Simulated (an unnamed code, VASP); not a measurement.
**SbP5 in VASP and in the unnamed code**

INCAR

```
SYSTEM = SbP5
PREC = Accurate ; ENCUT = 600
EDIFF = 1E-6 ; ISMEAR = 0
SIGMA = 0.1 ; LREAL = .False.
LASPH = .True. ; NELM = 60
ALGO = Normal ; ISIF = 3
LWAVE = .False. ; LCHARG = .False.
GGA = PE ; IBRION = 2
NSW = 90 ; EDIFFG = -0.04
```

The input KPOINTS:

```
Automatic mesh
0
Gamma
  4 4 2
  0 0 0
```

POSCAR

```
SbP5
1.0
    2.8007713400     -3.6225090500      0.0000000000
    2.8007713400      3.6225090500      0.0000000000
    0.0000000000      0.0000000000      7.8705584000
Sb P
1 5
Direct
    0.0000000000      0.0000000000      0.5000000000
    0.0000000000      0.0000000000      0.0000000000
    0.0000000000      0.5000000000      0.2881429900
    0.5000000000      0.0000000000      0.7118570100
    0.0000000000      0.5000000000      0.7118570100
    0.5000000000      0.0000000000      0.2881429900
```

Input for the unnamed code:

```yaml
crystal:
  lattice:
    - [2.80077134, -3.62250905, 0.0]
    - [2.80077134, 3.62250905, 0.0]
    - [0.0, 0.0, 7.8705584]
  atoms:
    - { symbol: Sb, position: [0.0, 0.0, 0.5] }
    - { symbol: P, position: [0.0, 0.0, 0.0] }
    - { symbol: P, position: [0.0, 0.5, 0.28814299] }
    - { symbol: P, position: [0.5, 0.0, 0.71185701] }
    - { symbol: P, position: [0.0, 0.5, 0.71185701] }
    - { symbol: P, position: [0.5, 0.0, 0.28814299] }
basis:
  ecutwfc: 420
kpoints:
  mp_grid: { grid: [4, 4, 2] }
hamiltonian:
  xc: pbe
scf:
  occupations: { method: gaussian, width: 0.1 }
  lower_state_search: "off"
output:
  forces: true
  stress: true
  eigenvalues: true
relax:
  adjacent_minimum: "off"
  f_tol: 0.04
  max_steps: 70
  cell: { stress_tol: 0.4 }
```

Alike in both runs: task relaxation of cell and atoms; functional PBE; k mesh 4 × 4 × 2; occupations gaussian, width 0.1 eV; no spin polarisation.

|  | VASP | unnamed code |
| --- | --- | --- |
| version | VASP 6.6.1 | unnamed code |
| potentials or method | VASP PAW PBE potentials, release 64 (Sb, P), cutoff 600 eV | scalar-relativistic, plane waves, PAW |
| valence electrons in the cell | 30 | 40 |

The unnamed code gave:

| Property | Result |
| --- | --- |
| gap on the k mesh at the Fermi level, each at its own relaxed structure (eV) | none |
| relaxed volume (Å³/atom) | 19.10 |
| relaxed cell length with the largest relative difference (Å) | 7.106 |

Q: What did VASP give for the same quantities?

A: gap on the k mesh at the Fermi level, each at its own relaxed structure (eV): none; relaxed volume (Å³/atom): 19.06; relaxed cell length with the largest relative difference (Å): 7.092.

A gap of «none» marks a metal or a gap that the smearing closes. VASP's potentials hold 30 valence electrons a cell and the unnamed code's 40, so a difference there can come from the potentials and not from the codes.

The k mesh is coarse, so the values compare programs but aren't converged. Neither program's run includes spin-orbit coupling. Noted on VASP's run: the volume moved by over 15 %.

Time and hardware:

- unnamed code: 42 s of wall time on 1 thread of an Intel Xeon at 2.7 GHz, started by `dft run input.yaml --threads 1 --pin off --max-ram 2560MiB --backend cpu --events-out ev --progress --plain --runs-dir out`.

Each run was timed once on a shared host, so it is rough. The unnamed code's time covers its whole relaxation, of 9 steps. The unnamed code was a development build.
